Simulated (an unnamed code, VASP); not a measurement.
Given: the input of a run of VASP 6.6.1 on AlAs.

INCAR

```
PREC = Accurate ; ENCUT = 500
EDIFF = 1E-6 ; ISMEAR = 0
SIGMA = 0.020999999999999998 ; LREAL = False
LASPH = True ; NELM = 120
ALGO = Normal ; ISIF = 2
LWAVE = False ; LCHARG = True
GGA = PE ; LELF = True
LVHAR = True ; NBANDS = 11
GGA_COMPAT = False
```

File KPOINTS:

```
Automatic mesh
0
Gamma
  8 8 8
```

POSCAR

```
AlAs
1.0
    0.0000000000      2.8304000000      2.8304000000
    2.8304000000      0.0000000000      2.8304000000
    2.8304000000      2.8304000000      0.0000000000
As Al
1 1
Direct
    0.7500000000      0.7500000000      0.7500000000
    0.0000000000      0.0000000000      0.0000000000
```

Potentials or basis: VASP PAW PBE potentials, release 64 (As, Al).

The run is started by

```sh
$ cat potpaw_PBE.64/As/POTCAR potpaw_PBE.64/Al/POTCAR > POTCAR
$ mpirun -np 1 vasp_std > vasp.out
```

Problem. Translate it to the unnamed code. Potentials there: all-electron LAPW, scalar-relativistic.

Solution. As run (the cutoff follows the program's own potentials):

File input.yaml:

```yaml
crystal:
  lattice:
    - [0.0, 2.8304, 2.8304]
    - [2.8304, 0.0, 2.8304]
    - [2.8304, 2.8304, 0.0]
  atoms:
    - { symbol: As, position: [0.75, 0.75, 0.75] }
    - { symbol: Al, position: [0.0, 0.0, 0.0] }
kpoints:
  mp_grid: { grid: [8, 8, 8] }
scf:
  occupations: { method: gaussian, width: 0.021 }
hamiltonian:
  xc: pbe
  pseudopotentials: { kind: all_electron, lapw: { basis_error: 0.001 } }
output:
  forces: true
  stress: true
  eigenvalues: true
```

Potentials or basis: all-electron LAPW, scalar-relativistic.

The run is started by

```bash
$ dft run input.yaml --threads 1 --pin off --max-ram 3072MiB --backend cpu --events-out ev --progress --plain --runs-dir out
```

Both were run:

|  | VASP | unnamed code | unnamed code less VASP |
| --- | --- | --- | --- |
| gap on the k mesh at the Fermi level (eV) | 1.43 | 1.44 | +0.008 |
| least direct gap on the mesh (eV) | 2.06 | 2.05 | -0.008 |
| pressure (GPa) | 2.8 | 2.6 | -0.20 |

The unnamed code ran all-electron here, and VASP with PAW potentials.

How long it took:

|  | VASP | unnamed code |
| --- | --- | --- |
| wall time | not given | 20 s |
| run on | 1 core | 1 thread |
| processor | AMD EPYC 7R43 (Zen 3) | Intel Xeon at 2.5 GHz (Skylake/Cascade Lake) |
| launch command | `mpirun -np 1 vasp_std > vasp.out` | `dft run input.yaml --threads 1 --pin off --max-ram 3072MiB --backend cpu --events-out ev --progress --plain --runs-dir out` |

Each run was timed once on a host shared with other jobs, which can slow it. A time includes anything else that the run computed. The unnamed code was a development build. These times show the scale of the cost.
